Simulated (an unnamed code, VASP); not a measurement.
# SnO: VASP beside the unnamed code

The input INCAR:

```
SYSTEM = SnO
PREC = Accurate
ENCUT = 1000
EDIFF = 1E-8
ISMEAR = 0
SIGMA = 0.05
LREAL = .False.
LASPH = .True.
NELM = 120
ALGO = Normal
ISIF = 2
LWAVE = .False.
LCHARG = .False.
GGA = PE
IVDW = 12
LEFG = .True.
NBANDS = 28
GGA_COMPAT = .False.
```

File KPOINTS:

```
Automatic mesh
0
Gamma
  10 10 8
  0 0 0
```

File POSCAR:

```
SnO
1.0
    3.8366801346      0.0000000000      0.0000000000
    0.0000000000      3.8366801346      0.0000000000
    0.0000000000      0.0000000000      4.7603642290
Sn O
2 2
Direct
    0.5000000000      0.0000000000      0.2434009502
    0.0000000000      0.5000000000      0.7565990498
    0.0000000000      0.0000000000      0.0000000000
    0.5000000000      0.5000000000      0.0000000000
```

Input for the unnamed code:

```yaml
crystal:
  lattice:
    - [3.8366801346, 0.0, 0.0]
    - [0.0, 3.8366801346, 0.0]
    - [0.0, 0.0, 4.760364229]
  atoms:
    - { symbol: Sn, position: [0.5, 0.0, 0.2434009502] }
    - { symbol: Sn, position: [0.0, 0.5, 0.7565990498] }
    - { symbol: O, position: [0.0, 0.0, 0.0] }
    - { symbol: O, position: [0.5, 0.5, 0.0] }
basis:
  ecutwfc: 420
  ecutrho_ratio: 4
kpoints:
  mp_grid: { grid: [10, 10, 8] }
hamiltonian:
  xc: pbe
  dispersion: d3bj
scf:
  occupations: { method: gaussian, width: 0.05 }
output:
  forces: true
  stress: true
  eigenvalues: true
  efg:
    contact_densities: true
    quadrupole_moments_barn: { O: -0.02558, Sn: -0.132 }
```

Alike in both runs: task electric field gradients; functional PBE; dispersion D3(BJ); k mesh 10 × 10 × 8; occupations gaussian, width 0.05 eV; no spin polarisation.

```csv
,VASP,unnamed code
version,VASP 6.6.1,unnamed code
potentials or method,"VASP PAW PBE potentials, release 64 (Sn_d, O_h)","scalar-relativistic, plane waves, PAW"
plane-wave cutoff (eV),1000,420
valence electrons in the cell,40,40
```

|  | VASP | unnamed code | unnamed code less VASP |
| --- | --- | --- | --- |
| gap on the k mesh at the Fermi level (eV) | none | none | - |
| rms of the force components (eV/Å) | 0.029 | 0.000 | -0.0291 |
| size of Vzz on the site where it differs most (V/Å²) | 159.8 | 168.2 | +8.39 |

Atom by atom the forces differ by 0.029 eV/Å (rms over components). A gap of «none» marks a metal or a gap that the smearing closes.

How long it took:

|  | VASP | unnamed code |
| --- | --- | --- |
| wall time | not given | 12 s |
| run on | 1 core | 1 thread |
| processor | Intel Xeon Platinum 8375C (Ice Lake) | Intel Xeon at 2.7 GHz |
| launch command | `mpirun -np 1 vasp_std > vasp.out` | `dft run input.yaml --threads 1 --pin off --max-ram 2560MiB --backend cpu --events-out ev --progress --plain --runs-dir out` |

Each run was timed once on a shared host, so it is rough. A time includes anything else that the run computed. The unnamed code was a development build.
